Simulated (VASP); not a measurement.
# BaTe (P6_3/mmc) in VASP: further runs

BaTe is run at these levels: PBE; tasks: single point.

Everything below comes from runs of VASP 6.6.1. Logs are shortened: lines on timing, memory, paths and dates and some standing lists are left out, and cuts for length are marked.

**1. The cell of the first run**

The structure is hexagonal, space group P6_3/mmc (No. 194). Conventional cell: a = 5.850 Å, b = 5.850 Å, c = 6.861 Å, α = 90.00°, β = 90.00°, γ = 120.00°. Ba (site symmetry -6m2) has 5 Te at 3.38 to 3.43 Å within 4.4 Å. Within 4.4 Å of Te (site symmetry -6m2) lie 5 Ba at 3.38 to 3.43 Å.

**2. Single point, PBE (50.84 Å³/atom)**

File INCAR:

```
SYSTEM = BaTe
ALGO = Normal
EDIFF = 1E-6
ENCUT = 520
GGA = PE
ISIF = 2
ISMEAR = 0
LASPH = .True.
LCHARG = .False.
LREAL = .False.
LWAVE = .False.
NBANDS = 24
NELM = 100
PREC = Accurate
SIGMA = 0.01
```

File KPOINTS:

```
k-points
0
Gamma
  6 6 4
  0 0 0
```

File POSCAR:

```
BaTe
1.0
    5.8502671867      0.0000000000      0.0000000000
   -2.9251335934      5.0664800026      0.0000000000
    0.0000000000      0.0000000000      6.8607133788
Ba Te
2 2
Direct
    0.3333333333      0.6666666667     -0.0624967047
    0.6666666667      0.3333333333      0.4375032953
    0.3333333333      0.6666666667      0.4374967047
    0.6666666667      0.3333333333      0.9374967047
```

Potentials or basis: VASP PAW PBE potentials, release 64 (Ba_sv, Te).

On the command line:

```sh
$ cat potpaw_PBE.64/Ba_sv/POTCAR potpaw_PBE.64/Te/POTCAR > POTCAR
$ mpirun -np 1 vasp_std > vasp.out
```

OUTCAR:

```text
SYSTEM = BaTe
   EDIFF = 1E-6
   ENCUT = 520
   GGA = PE
   ISIF = 2
   ISMEAR = 0
   LASPH = .True.
   LREAL = .False.
   NELM = 100
   PREC = Accurate

 ion  position               nearest neighbor table
   1  0.333  0.667  0.938-   4 3.38   4 3.38   4 3.38   3 3.43   3 3.43
   2  0.667  0.333  0.438-   3 3.38   3 3.38   3 3.38   4 3.43   4 3.43
   3  0.333  0.667  0.437-   2 3.38   2 3.38   2 3.38   1 3.43   1 3.43
   4  0.667  0.333  0.937-   1 3.38   1 3.38   1 3.38   2 3.43   2 3.43

  LATTYP: Found a hexagonal cell.
 ALAT       =     5.8502671867
 C/A-ratio  =     1.1727179563

  Lattice vectors:

 A1 = (   5.8502671867,   0.0000000000,   0.0000000000)
 A2 = (  -2.9251335934,   5.0664800026,   0.0000000000)
 A3 = (   0.0000000000,   0.0000000000,   6.8607133788)

Analysis of symmetry for initial positions (statically):
=====================================================================
 Subroutine PRICEL returns:
 Original cell was already a primitive cell.

 Routine SETGRP: Setting up the symmetry group for a
 hexagonal supercell.

 Subroutine GETGRP returns: Found 12 space group operations
 (whereof  6 operations were pure point group operations)
 out of a pool of 24 trial point group operations.

The static configuration has the point symmetry C_3v.
 The point group associated with its full space group is C_6v.

Analysis of symmetry for dynamics (positions and initial velocities):
=====================================================================
 Subroutine PRICEL returns:
 Original cell was already a primitive cell.

 Routine SETGRP: Setting up the symmetry group for a
 hexagonal supercell.

 Subroutine GETGRP returns: Found 12 space group operations
 (whereof  6 operations were pure point group operations)
 out of a pool of 24 trial point group operations.

The dynamic configuration has the point symmetry C_3v.
 The point group associated with its full space group is C_6v.

 Subroutine INISYM returns: Found 12 space group operations
 (whereof  6 operations are pure point group operations),
 and found     1 'primitive' translations

----------------------------------------------------------------------------------------

                                     Primitive cell

  volume of cell :     203.3533

  direct lattice vectors                    reciprocal lattice vectors
     5.850267187  0.000000000  0.000000000     0.170932364  0.098687846  0.000000000
    -2.925133593  5.066480003  0.000000000     0.000000000  0.197375693  0.000000000
     0.000000000  0.000000000  6.860713379     0.000000000  0.000000000  0.145757437

  length of vectors
     5.850267187  5.850267187  6.860713379     0.197375693  0.197375693  0.145757437

  position of ions in fractional coordinates (direct lattice)
     0.333333333  0.666666667  0.937503295
     0.666666667  0.333333333  0.437503295
     0.333333333  0.666666667  0.437496705
     0.666666667  0.333333333  0.937496705

  ion indices of the primitive-cell ions
   primitive index   ion index
                 1           1
                 2           2
                 3           3
                 4           4

----------------------------------------------------------------------------------------

 KPOINTS: k-points

Automatic generation of k-mesh.
 Grid dimensions read from file:
 generate k-points for:    6    6    4

 Generating k-lattice:

  Cartesian coordinates                     Fractional coordinates (reciprocal lattice)
     0.028488727  0.016447974  0.000000000     0.166666667  0.000000000  0.000000000
     0.000000000  0.032895949  0.000000000     0.000000000  0.166666667  0.000000000
     0.000000000  0.000000000  0.036439359     0.000000000  0.000000000  0.250000000

  Length of vectors
     0.032895949  0.032895949  0.036439359

  Shift w.r.t. Gamma in fractional coordinates (k-lattice)
     0.000000000  0.000000000  0.000000000

 Subroutine IBZKPT returns following result:
 ===========================================

 Found     21 irreducible k-points:

 Following reciprocal coordinates:
            Coordinates               Weight
  0.000000  0.000000  0.000000      1.000000
  0.166667 -0.000000  0.000000      6.000000
  0.333333 -0.000000  0.000000      6.000000
  0.500000 -0.000000  0.000000      3.000000
  0.166667  0.166667  0.000000      6.000000
  0.333333  0.166667  0.000000     12.000000
[... 13 lines left out ...]
  0.333333  0.166667  0.500000     12.000000
  0.333333  0.333333  0.500000      2.000000
   k-points           NKPTS =     21   k-points in BZ     NKDIM =     21   number of bands    NBANDS=     24
   number of dos      NEDOS =    301   number of ions     NIONS =      4
   total plane-waves  NPLWV = 124416
   dimension x,y,z NGX =    48 NGY =   48 NGZ =   54
   dimension x,y,z NGXF=    96 NGYF=   96 NGZF=  108
   ions per type =               2   2
   NGX,Y,Z   is equivalent  to a cutoff of  13.64, 13.64, 13.09 a.u.
   NGXF,Y,Z  is equivalent  to a cutoff of  27.28, 27.28, 26.17 a.u.
 SYSTEM =  BaTe
   PREC   = accura    normal or accurate (medium, high low for compatibility)
   ISTART =      0    job   : 0-new  1-cont  2-samecut
   ICHARG =      2    charge: 1-file 2-atom 10-const
   ISPIN  =      1    spin polarized calculation?
   LNONCOLLINEAR =      F non collinear calculations
   LSORBIT =      F    spin-orbit coupling
   LASPH  =      T    aspherical Exc in radial PAW
   ENCUT  =  520.0 eV  38.22 Ry    6.18 a.u.  10.88 10.88 12.76*2*pi/ulx,y,z
   NELM   =    100;   NELMIN=  2; NELMDL= -5     # of ELM steps
   EDIFF  = 0.1E-05   stopping-criterion for ELM
   LREAL  =      F    real-space projection
   EDIFFG = 0.1E-04   stopping-criterion for IOM
   NSW    =      0    number of steps for IOM
   IBRION =     -1    ionic relax: 0-MD 1-quasi-New 2-CG
   NFREE  =      0    steps in history (QN), initial steepest desc. (CG)
   ISIF   =      2    stress and relaxation
   ISYM   =      2    0-nonsym 1-usesym 2-fastsym
   POTIM  = 0.5000    time-step for ionic-motion
   TEBEG  =    0.0;   TEEND  =   0.0 temperature during run
   PSTRESS=    0.0 pullay stress
   NELECT =      32.0000    total number of electrons
   NUPDOWN=      -1.0000    fix difference up-down
   EMIN   =  10.00;   EMAX   =-10.00  energy-range for DOS
   EFERMI =   0.00;   METHOD = LEGACY
   ISMEAR =     0;   SIGMA  =   0.01  broadening in eV -4-tet -1-fermi 0-gaus
   EFERMI_NEDOS =   21; number of points for ismear=-14 and -15
   IALGO  =     38    algorithm
   IMIX   =      4    mixing-type and parameters
     AMIX     =   0.40;   BMIX     =  1.00
     AMIX_MAG =   1.60;   BMIX_MAG =  1.00
  volume/ion in A,a.u.               =      50.84       343.07
  Fermi-wavevector in a.u.,A,eV,Ry     =   0.883841  1.670218 10.628542  0.781176
  Thomas-Fermi vector in A             =   2.004662
   LORBIT       =      0    0 simple, 1 ext, 2 COOP (PROOUT), +10 PAW based schemes
   GGA     = PE    functional components
   LHFCALC =     F    Hartree Fock is set to
   AEXX    =    0.0000 exact exchange contribution
   IVDW    =     0    specifies the selected vdW correction
   LEPSILON=     F    determine dielectric tensor
   LRPA    =     F    only Hartree local field effects (RPA)
 non-spin polarized calculation
 Gauss-broadening in eV      SIGMA  =   0.01
  energy-cutoff  :      520.00
  volume of cell :      203.35
 maximum number of plane-waves:      5498
 NGX is ok and might be reduce to    48

 number of electron      31.9999999 magnetization

 Free energy of the ion-electron system (eV)
  ---------------------------------------------------
  ext. energy  EPLUGINS =         0.00000000
  ---------------------------------------------------
  free energy    TOTEN  =       -16.69583442 eV

  energy without entropy =      -16.69583442  energy(sigma->0) =      -16.69583442

 E-fermi :   1.4248     XC(G=0):  -7.3072

 val. band max:        1.3540589422   @ k =   0.0000   0.0000   0.0000
 cond. band min:       3.1215670370   @ k =   0.3333   0.3333   0.0000
 fundamental gap:      1.7675080949
 Fermi energy:         1.4248397965

 k-point     1 :       0.0000    0.0000    0.0000
  band No.  band energies     occupation
      1     -25.7708      2.00000
      2     -25.7507      2.00000
      3     -11.1313      2.00000
      4     -11.0647      2.00000
      5     -11.0647      2.00000
      6     -10.9806      2.00000
[... 16 lines left out ...]
     23       5.9363      0.00000
     24       6.9205      0.00000

 k-point     2 :       0.1667   -0.0000    0.0000
  band No.  band energies     occupation
      1     -25.7692      2.00000
      2     -25.7515      2.00000
      3     -11.1179      2.00000
      4     -11.1009      2.00000
      5     -11.0721      2.00000
      6     -11.0263      2.00000
[... 16 lines left out ...]
     23       6.1903      0.00000
     24       6.2691      0.00000

 k-point     3 :       0.3333   -0.0000    0.0000
  band No.  band energies     occupation
      1     -25.7655      2.00000
      2     -25.7539      2.00000
      3     -11.1695      2.00000
      4     -11.1116      2.00000
      5     -11.0860      2.00000
      6     -11.0837      2.00000
[... 16 lines left out ...]
     23       5.8854      0.00000
     24       6.1325      0.00000
[... 433 lines left out ...]
 k-point    20 :       0.3333    0.1667    0.5000
  band No.  band energies     occupation
      1     -25.7593      2.00000
      2     -25.7593      2.00000
      3     -11.3196      2.00000
      4     -11.3196      2.00000
      5     -11.0437      2.00000
      6     -11.0437      2.00000
[... 16 lines left out ...]
     23       6.2129      0.00000
     24       6.2129      0.00000

 k-point    21 :       0.3333    0.3333    0.5000
  band No.  band energies     occupation
      1     -25.7591      2.00000
      2     -25.7591      2.00000
      3     -11.3352      2.00000
      4     -11.3352      2.00000
      5     -11.0520      2.00000
      6     -11.0520      2.00000
[... 16 lines left out ...]
     23       6.3928      0.00000
     24       6.3928      0.00000

------------------------ aborting loop because EDIFF is reached ----------------------------------------

  FORCE on cell =-STRESS in cart. coord.  units (eV):
  Direction    XX          YY          ZZ          XY          YZ          ZX
  --------------------------------------------------------------------------------------
  -------------------------------------------------------------------------------------
  Total        2.1782957      2.1782957      2.6973737     -0.0000000      0.0000000      0.0000000
  in kB       17.1623241     17.1623241     21.2520287     -0.0000000      0.0000000      0.0000000
  external PRESSURE =      18.5255589 kB  Pullay stress =       0.0000000 kB

 VOLUME and BASIS-vectors are now :
 -----------------------------------------------------------------------------
  energy-cutoff  :      520.00
  volume of cell :      203.35
      direct lattice vectors                 reciprocal lattice vectors
     5.850267187  0.000000000  0.000000000     0.170932364  0.098687846  0.000000000
    -2.925133593  5.066480003  0.000000000     0.000000000  0.197375693  0.000000000
     0.000000000  0.000000000  6.860713379     0.000000000  0.000000000  0.145757437

 POSITION                                       TOTAL-FORCE (eV/Angst)
 -----------------------------------------------------------------------------------
     -0.00000      3.37765      6.43194        -0.000000     -0.000000     -0.000077
      2.92513      1.68883      3.00158         0.000000      0.000000     -0.000077
     -0.00000      3.37765      3.00154         0.000000     -0.000000      0.000077
      2.92513      1.68883      6.43190         0.000000      0.000000      0.000077
 -----------------------------------------------------------------------------------
    total drift:                               -0.000000      0.000000      0.000119

  FREE ENERGIE OF THE ION-ELECTRON SYSTEM (eV)
  ---------------------------------------------------
  free  energy   TOTEN  =       -16.6958344165 eV

  energy  without entropy=      -16.6958344165  energy(sigma->0) =      -16.69583442
```

It took 2 min on 1 thread of Intel Xeon Platinum 8488C (Sapphire Rapids), shared host; peak memory 0.4 GiB.

What came out:

```
Free energy            : -16.6958 eV
Pressure               : 1.9 GPa
Band gap on the k mesh : 1.77 eV (least direct gap 2.07 eV)
```

Levels at points of the mesh, in eV from the valence-band top:
```csv
k point,band 14,band 15,band 16,band 17,band 18,band 19
"(0.00, 0.00, 0.00)",-1.06,-0.95,0.00,2.38,2.68,2.68
"(0.50, 0.00, 0.00)",-0.79,-0.57,-0.44,2.23,2.70,2.87
"(0.00, 0.00, 0.50)",-1.21,-1.21,-1.21,3.20,3.20,4.25
"(0.50, 0.00, 0.50)",-1.02,-0.81,-0.81,3.08,3.08,3.88
```

Caveat: the structure was generated, so it needn't be the stable form of BaTe; spin-orbit coupling is left out, which moves the levels of the heavy elements. A k mesh can miss the band edges.

**3. Single point, PBE (52.46 Å³/atom)**

This run uses another cell than the first one, of 52.46 Å³/atom.

File INCAR:

```
SYSTEM = BaTe
PREC = Accurate
ENCUT = 520
EDIFF = 1E-6
ISMEAR = 0
SIGMA = 0.01
LREAL = .False.
LASPH = .True.
NELM = 60
ALGO = Normal
ISIF = 2
LWAVE = .False.
LCHARG = .False.
GGA = PE
NBANDS = 24
```

File KPOINTS:

```
regular mesh
0
Gamma
  6 6 4
  0 0 0
```

File POSCAR:

```
BaTe
1.0
    5.9118534724      0.0000000000      0.0000000000
   -2.9559267362      5.1198152905      0.0000000000
    0.0000000000      0.0000000000      6.9329367218
Ba Te
2 2
Direct
    0.3333333333      0.6666666667     -0.0624967047
    0.6666666667      0.3333333333      0.4375032953
    0.3333333333      0.6666666667      0.4374967047
    0.6666666667      0.3333333333      0.9374967047
```

Potentials or basis: VASP PAW PBE potentials, release 64 (Ba_sv, Te).

On the command line:

```sh
$ cat potpaw_PBE.64/Ba_sv/POTCAR potpaw_PBE.64/Te/POTCAR > POTCAR
$ mpirun -np 1 vasp_std > vasp.out
```

It took 1.9 min on 1 thread of Intel Xeon Platinum 8488C (Sapphire Rapids), shared host; peak memory 0.39 GiB.

The run converged. Its results:

- Free energy: -16.7529 eV
- Pressure: 1.0 GPa
- Band gap on the k mesh: 1.83 eV (least direct gap 2.12 eV)

Stress tensor (GPa, compression positive):
```
0.91 0.00 0.00
0.00 0.91 0.00
0.00 0.00 1.12
```

Levels at points of the mesh, in eV from the valence-band top:
```
           k point  band 14  band 15  band 16  band 17  band 18  band 19
(0.00, 0.00, 0.00)    -0.99    -0.95     0.00     2.35     2.71     2.71
(0.50, 0.00, 0.00)    -0.77    -0.55    -0.42     2.28     2.72     2.89
(0.00, 0.00, 0.50)    -1.14    -1.14    -1.14     3.18     3.18     4.22
(0.50, 0.00, 0.50)    -0.97    -0.78    -0.78     3.09     3.09     3.86
```

Caveat: the structure was generated, so it needn't be the stable form of BaTe; spin-orbit coupling is left out, which moves the levels of the heavy elements.

[end of part 1 of 2]
